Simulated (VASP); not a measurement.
# As2Pb3 (an interface model) in VASP: further runs

Runs on As2Pb3 (an interface model). Level: revPBE+D3(BJ). Tasks: single point.

Program: VASP 6.6.1. These are calculated values, not measurements. Logs are shortened: lines on timing, memory, paths and dates and some standing lists are left out, and cuts for length are marked.

### 1 The cell of the first run

The cell holds layers of an interface, 5 atoms: a = 3.565 Å, b = 3.565 Å, c = 24.000 Å, α = 90.00°, β = 90.00°, γ = 120.00°.

### 2 Single point, revPBE+D3(BJ)

File INCAR:

```
SYSTEM = As2Pb3
PREC     = Accurate       ! precision mode
ENCUT    = 400            ! plane-wave cutoff, eV
EDIFF    = 1E-6           ! SCF threshold, eV
ISMEAR   = 1              ! smearing method
SIGMA    = 0.1            ! smearing width, eV
LREAL    = .FALSE.        ! projectors in reciprocal space
LASPH    = .TRUE.         ! aspherical terms in the spheres
NELM     = 120            ! most SCF steps
ALGO     = Normal         ! electronic algorithm
ISIF     = 2              ! what is computed and relaxed
LWAVE    = .FALSE.        ! write WAVECAR
LCHARG   = .FALSE.        ! write CHGCAR
LDIPOL   = .TRUE.       
IDIPOL   = 3            
DIPOL    = 0.5 0.5 0.507
GGA      = RE             ! functional
IVDW     = 12             ! dispersion correction
NBANDS   = 34             ! bands
GGA_COMPAT= .FALSE.      
NELMDL   = -8
```

File KPOINTS:

```
Automatic mesh
0
G
  12 12 1
  0 0 0
```

File POSCAR:

```
As2Pb3
1.0
    3.5650564103      0.0000000000      0.0000000000
   -1.7825282052      3.0874294172      0.0000000000
    0.0000000000      0.0000000000     23.9995303165
Pb As
3 2
Direct
    0.0000000000      0.0000000000      0.2916723747
    0.6666666667      0.3333333333      0.4038834207
    0.3333333333      0.6666666667      0.5164226103
    0.6666666667      0.3333333333      0.6324046415
    0.3333333333      0.6666666667      0.6912524468
```

Potentials or basis: VASP PAW PBE potentials, release 64 (Pb_d, As).

Started as:

```sh
$ cat potpaw_PBE.64/Pb_d/POTCAR potpaw_PBE.64/As/POTCAR > POTCAR
$ mpirun -np 1 vasp_std > vasp.out
```

OUTCAR:

```text
SYSTEM = As2Pb3
   PREC = Accurate
   ENCUT = 400
   EDIFF = 1E-6
   ISMEAR = 1
   LREAL = .FALSE.
   LASPH = .TRUE.
   NELM = 120
   ISIF = 2
   GGA = RE
   IVDW = 12
   NELMDL = -8
 IVDW          = 12

 ion  position               nearest neighbor table
   1  0.000  0.000  0.292-   2 3.39   2 3.39   2 3.39
   2  0.667  0.333  0.404-   1 3.39   1 3.39   1 3.39   3 3.40   3 3.40   3 3.40
   3  0.333  0.667  0.516-   2 3.40   2 3.40   2 3.40   4 3.46   4 3.46   4 3.46
   4  0.667  0.333  0.632-   5 2.50   5 2.50   5 2.50   3 3.46   3 3.46   3 3.46
   5  0.333  0.667  0.691-   4 2.50   4 2.50   4 2.50

  LATTYP: Found a hexagonal cell.
 ALAT       =     3.5650564103
 C/A-ratio  =     6.7318795425

  Lattice vectors:

 A1 = (   3.5650564103,   0.0000000000,   0.0000000000)
 A2 = (  -1.7825282052,   3.0874294172,   0.0000000000)
 A3 = (   0.0000000000,   0.0000000000,  23.9995303165)

Analysis of symmetry for initial positions (statically):
=====================================================================
 Subroutine PRICEL returns:
 Original cell was already a primitive cell.

 Routine SETGRP: Setting up the symmetry group for a
 hexagonal supercell.

 Subroutine GETGRP returns: Found  6 space group operations
 (whereof  6 operations were pure point group operations)
 out of a pool of 24 trial point group operations.

The static configuration has the point symmetry C_3v.

Analysis of symmetry for dynamics (positions and initial velocities):
=====================================================================
 Subroutine PRICEL returns:
 Original cell was already a primitive cell.

 Routine SETGRP: Setting up the symmetry group for a
 hexagonal supercell.

 Subroutine GETGRP returns: Found  6 space group operations
 (whereof  6 operations were pure point group operations)
 out of a pool of 24 trial point group operations.

The dynamic configuration has the point symmetry C_3v.

 Subroutine INISYM returns: Found  6 space group operations
 (whereof  6 operations are pure point group operations),
 and found     1 'primitive' translations

----------------------------------------------------------------------------------------

                                     Primitive cell

  volume of cell :     264.1595

  direct lattice vectors                    reciprocal lattice vectors
     3.565056410  0.000000000  0.000000000     0.280500470  0.161947022  0.000000000
    -1.782528205  3.087429417  0.000000000     0.000000000  0.323894044  0.000000000
     0.000000000  0.000000000 23.999530316     0.000000000  0.000000000  0.041667482

  length of vectors
     3.565056410  3.565056410 23.999530316     0.323894044  0.323894044  0.041667482

  position of ions in fractional coordinates (direct lattice)
     0.000000000  0.000000000  0.291672375
     0.666666667  0.333333333  0.403883421
     0.333333333  0.666666667  0.516422610
     0.666666667  0.333333333  0.632404642
     0.333333333  0.666666667  0.691252447

  ion indices of the primitive-cell ions
   primitive index   ion index
                 1           1
                 2           2
                 3           3
                 4           4
                 5           5

----------------------------------------------------------------------------------------

 KPOINTS: Automatic mesh

Automatic generation of k-mesh.
 Grid dimensions read from file:
 generate k-points for:   12   12    1

 Generating k-lattice:

  Cartesian coordinates                     Fractional coordinates (reciprocal lattice)
     0.023375039  0.013495585  0.000000000     0.083333333  0.000000000  0.000000000
     0.000000000  0.026991170  0.000000000     0.000000000  0.083333333  0.000000000
     0.000000000  0.000000000  0.041667482     0.000000000  0.000000000  1.000000000

  Length of vectors
     0.026991170  0.026991170  0.041667482

  Shift w.r.t. Gamma in fractional coordinates (k-lattice)
     0.000000000  0.000000000  0.000000000

 Subroutine IBZKPT returns following result:
 ===========================================

 Found     19 irreducible k-points:

 Following reciprocal coordinates:
            Coordinates               Weight
  0.000000  0.000000  0.000000      1.000000
  0.083333  0.000000  0.000000      6.000000
  0.166667 -0.000000  0.000000      6.000000
  0.250000 -0.000000  0.000000      6.000000
  0.333333  0.000000  0.000000      6.000000
  0.416667  0.000000  0.000000      6.000000
[... 11 lines left out ...]
  0.333333  0.250000  0.000000     12.000000
  0.333333  0.333333  0.000000      2.000000
   k-points           NKPTS =     19   k-points in BZ     NKDIM =     19   number of bands    NBANDS=     34
   number of dos      NEDOS =    301   number of ions     NIONS =      5
   total plane-waves  NPLWV =  92160
   dimension x,y,z NGX =    24 NGY =   24 NGZ =  160
   dimension x,y,z NGXF=    48 NGYF=   48 NGZF=  320
   ions per type =               3   2
   NGX,Y,Z   is equivalent  to a cutoff of  11.19, 11.19, 11.08 a.u.
   NGXF,Y,Z  is equivalent  to a cutoff of  22.38, 22.38, 22.17 a.u.
 SYSTEM =  As2Pb3
   PREC   = accura    normal or accurate (medium, high low for compatibility)
   ISTART =      0    job   : 0-new  1-cont  2-samecut
   ICHARG =      2    charge: 1-file 2-atom 10-const
   ISPIN  =      1    spin polarized calculation?
   LNONCOLLINEAR =      F non collinear calculations
   LSORBIT =      F    spin-orbit coupling
   LASPH  =      T    aspherical Exc in radial PAW
   ENCUT  =  400.0 eV  29.40 Ry    5.42 a.u.   5.81  5.81 39.14*2*pi/ulx,y,z
   NELM   =    120;   NELMIN=  2; NELMDL= -8     # of ELM steps
   EDIFF  = 0.1E-05   stopping-criterion for ELM
   LREAL  =      F    real-space projection
   EDIFFG = 0.1E-04   stopping-criterion for IOM
   NSW    =      0    number of steps for IOM
   IBRION =     -1    ionic relax: 0-MD 1-quasi-New 2-CG
   NFREE  =      0    steps in history (QN), initial steepest desc. (CG)
   ISIF   =      2    stress and relaxation
   ISYM   =      2    0-nonsym 1-usesym 2-fastsym
   POTIM  = 0.5000    time-step for ionic-motion
   TEBEG  =    0.0;   TEEND  =   0.0 temperature during run
   PSTRESS=    0.0 pullay stress
   NELECT =      52.0000    total number of electrons
   NUPDOWN=      -1.0000    fix difference up-down
   EMIN   =  10.00;   EMAX   =-10.00  energy-range for DOS
   EFERMI =   0.00;   METHOD = LEGACY
   ISMEAR =     1;   SIGMA  =   0.10  broadening in eV -4-tet -1-fermi 0-gaus
   EFERMI_NEDOS =   21; number of points for ismear=-14 and -15
   IALGO  =     38    algorithm
   IMIX   =      4    mixing-type and parameters
     AMIX     =   0.40;   BMIX     =  1.00
     AMIX_MAG =   1.60;   BMIX_MAG =  1.00
  volume/ion in A,a.u.               =      52.83       356.53
  Fermi-wavevector in a.u.,A,eV,Ry     =   0.952329  1.799642 12.339551  0.906931
  Thomas-Fermi vector in A             =   2.080882
   LORBIT       =      0    0 simple, 1 ext, 2 COOP (PROOUT), +10 PAW based schemes
   GGA     = RE    functional components
   LHFCALC =     F    Hartree Fock is set to
   AEXX    =    0.0000 exact exchange contribution
   IVDW    =    12    specifies the selected vdW correction
   LEPSILON=     F    determine dielectric tensor
   LRPA    =     F    only Hartree local field effects (RPA)
 non-spin polarized calculation
 Methfessel and Paxton  Order N= 1 SIGMA  =   0.10
  energy-cutoff  :      400.00
  volume of cell :      264.16
 maximum number of plane-waves:      4836
 NGX is ok and might be reduce to    24
   NGX = 11   NGY = 11   NGZ = 79

 dipolmoment           0.000000      0.000000     -0.109981 electrons x Angstroem

 number of electron      51.9999995 magnetization

 dipolmoment           0.000000      0.000000      0.034153 electrons x Angstroem

 Free energy of the ion-electron system (eV)
  ---------------------------------------------------
  ext. energy  EPLUGINS =         0.00000000
  ---------------------------------------------------
  free energy    TOTEN  =       -18.15026709 eV

  energy without entropy =      -18.14889477  energy(sigma->0) =      -18.14980965

 E-fermi :   1.6049     XC(G=0):  -5.7044

 val. band max:        1.5757399764   @ k =   0.4167   0.0000   0.0000
 cond. band min:       1.6391744782   @ k =   0.2500   0.0833   0.0000
 fundamental gap:      0.0634345019
 Fermi energy:         1.6049294000

 k-point     1 :       0.0000    0.0000    0.0000
  band No.  band energies     occupation
      1     -15.6223      2.00000
      2     -15.5766      2.00000
      3     -15.5693      2.00000
      4     -15.5693      2.00000
      5     -15.5337      2.00000
      6     -15.5337      2.00000
[... 26 lines left out ...]
     33       6.8192      0.00000
     34       7.2366      0.00000

 k-point     2 :       0.0833    0.0000    0.0000
  band No.  band energies     occupation
      1     -15.6165      2.00000
      2     -15.5757      2.00000
      3     -15.5680      2.00000
      4     -15.5572      2.00000
      5     -15.5357      2.00000
      6     -15.5227      2.00000
[... 26 lines left out ...]
     33       6.3827      0.00000
     34       6.5199      0.00000

 k-point     3 :       0.1667   -0.0000    0.0000
  band No.  band energies     occupation
      1     -15.6151      2.00000
      2     -15.5796      2.00000
      3     -15.5626      2.00000
      4     -15.5323      2.00000
      5     -15.5302      2.00000
      6     -15.5175      2.00000
[... 26 lines left out ...]
     33       5.7159      0.00000
     34       5.9555      0.00000
[... 519 lines left out ...]
 k-point    18 :       0.3333    0.2500    0.0000
  band No.  band energies     occupation
      1     -15.6141      2.00000
      2     -15.5886      2.00000
      3     -15.5662      2.00000
      4     -15.5361      2.00000
      5     -15.5248      2.00000
      6     -15.5026      2.00000
[... 26 lines left out ...]
     33       4.7343      0.00000
     34       5.5608      0.00000

 k-point    19 :       0.3333    0.3333    0.0000
  band No.  band energies     occupation
      1     -15.6010      2.00000
      2     -15.5896      2.00000
      3     -15.5838      2.00000
      4     -15.5188      2.00000
      5     -15.4979      2.00000
      6     -15.4799      2.00000
[... 26 lines left out ...]
     33       4.3362      0.00000
     34       5.7117      0.00000

------------------------ aborting loop because EDIFF is reached ----------------------------------------

 vacuum level on the upper side and lower side of the slab       (xc-potential included)         0.242        -0.297

 Edisp (eV)   -3.06369

 E8    (eV) :    -2.2529

  FORCE on cell =-STRESS in cart. coord.  units (eV):
  Direction    XX          YY          ZZ          XY          YZ          ZX
  --------------------------------------------------------------------------------------
  -------------------------------------------------------------------------------------
  Total      -1.02307    -1.02307     0.02009     0.00000     0.00000    -0.00000
  in kB      -6.20510    -6.20510     0.12183     0.00000     0.00000    -0.00000
  external pressure =       -4.10 kB  Pullay stress =        0.00 kB

 VOLUME and BASIS-vectors are now :
 -----------------------------------------------------------------------------
  energy-cutoff  :      400.00
  volume of cell :      264.16
      direct lattice vectors                 reciprocal lattice vectors
     3.565056410  0.000000000  0.000000000     0.280500470  0.161947022  0.000000000
    -1.782528205  3.087429417  0.000000000     0.000000000  0.323894044  0.000000000
     0.000000000  0.000000000 23.999530316     0.000000000  0.000000000  0.041667482

 POSITION                                       TOTAL-FORCE (eV/Angst)
 -----------------------------------------------------------------------------------
      0.00000      0.00000      7.00000        -0.000000      0.000000      0.001600
      1.78253      1.02914      9.69301         0.000000     -0.000000     -0.000737
     -0.00000      2.05829     12.39390         0.000000     -0.000000     -0.000697
      1.78253      1.02914     15.17741        -0.000000      0.000000     -0.079369
     -0.00000      2.05829     16.58973        -0.000000      0.000000      0.079202
 -----------------------------------------------------------------------------------
    total drift:                                0.000000      0.000000      0.000040

  FREE ENERGIE OF THE ION-ELECTRON SYSTEM (eV)
  ---------------------------------------------------
  free  energy   TOTEN  =       -21.2139537110 eV

  energy  without entropy=      -21.2125813885  energy(sigma->0) =      -21.21349627

 vacuum level on the upper side and lower side of the slab         5.635         5.064
```

Wall time 3.5 min (1 thread of Intel Xeon 8481C, shared host); peak memory 0.34 GiB.

Results:

```
Free energy                : -21.2140 eV
Largest force              : 0.079 eV/Å
Band gap on the k mesh     : zero (bands 26 and 27 overlap by 2.75 eV)
Dispersion energy per atom : -0.613 eV
```

Forces on the atoms (eV/Å):
```
Pb   0.000  0.000  0.002
Pb   0.000  0.000 -0.001
Pb   0.000  0.000 -0.001
As   0.000  0.000 -0.079
As   0.000  0.000  0.079
```

Levels at points of the mesh, in eV from the Fermi level:
```tsv
k point	band 24	band 25	band 26	band 27	band 28	band 29
(0.00, 0.00, 0.00)	-1.10	0.39	1.65	2.35	2.35	3.20
(0.50, 0.00, 0.00)	-3.05	-2.45	-1.94	0.62	0.75	1.53
```

Caveat: the PAW data sets were made with another functional, which shifts forces and pressure a little; spin-orbit coupling is left out, which moves the levels of the heavy elements.

### 3 Single point, revPBE+D3(BJ)

File INCAR:

```
SYSTEM = As2Pb3
  PREC = Accurate
  ENCUT = 400
  EDIFF = 1E-6
  ISMEAR = 1
  SIGMA = 0.1
  LREAL = .FALSE.
  LASPH = .TRUE.
  NELM = 120
  ALGO = Normal
  ISIF = 2
  LWAVE = .FALSE.
  LCHARG = .FALSE.
  LDIPOL = .TRUE.
  IDIPOL = 3
  DIPOL = 0.5 0.5 0.507
  GGA = RE
  IVDW = 12
  NBANDS = 34
  GGA_COMPAT = .FALSE.
  NELMDL = -8
```

File KPOINTS:

```
Automatic mesh
0
G
  8 8 1
  0 0 0
```

File POSCAR:

```
As2Pb3
1.0
    3.5650564103      0.0000000000      0.0000000000
   -1.7825282052      3.0874294172      0.0000000000
    0.0000000000      0.0000000000     23.9995303165
Pb As
3 2
Direct
    0.0000000000      0.0000000000      0.2916723747
    0.6666666667      0.3333333333      0.4025714673
    0.3333333333      0.6666666667      0.5149824803
    0.6666666667      0.3333333333      0.6338071519
    0.3333333333      0.6666666667      0.6924753174
```

Potentials or basis: VASP PAW PBE potentials, release 64 (Pb_d, As).

Started as:

```sh
$ cat potpaw_PBE.64/Pb_d/POTCAR potpaw_PBE.64/As/POTCAR > POTCAR
$ mpirun -np 1 vasp_std > vasp.out
```

Run time: 2.2 min. Hardware: 1 thread of Intel Xeon 8481C, shared host; peak memory 0.31 GiB.

It converged, with:

- Free energy: -21.1776 eV
- Largest force: 0.091 eV/Å
- Band gap on the k mesh: zero (bands 26 and 27 overlap by 2.49 eV)
- Dispersion energy per atom: -0.610 eV

Forces in eV/Å, atoms in the order of the input:
```
Pb   0.000  0.000 -0.091
Pb   0.000  0.000  0.055
Pb   0.000  0.000  0.055
As   0.000  0.000 -0.077
As   0.000  0.000  0.059
```

Levels at points of the mesh, in eV from the Fermi level:
```
           k point  band 23  band 24  band 25  band 26  band 27  band 28  band 29  band 30
(0.00, 0.00, 0.00)    -1.13    -1.13     0.35     1.57     2.33     2.33     3.14     3.71
(0.50, 0.00, 0.00)    -3.32    -3.08    -2.52    -2.03     0.58     0.71     1.47     1.82
```

Caveat: the PAW data sets were made with another functional, which shifts forces and pressure a little; spin-orbit coupling is left out, which moves the levels of the heavy elements.

The gap in the log of VASP goes by the Fermi energy; the results here count the filled bands.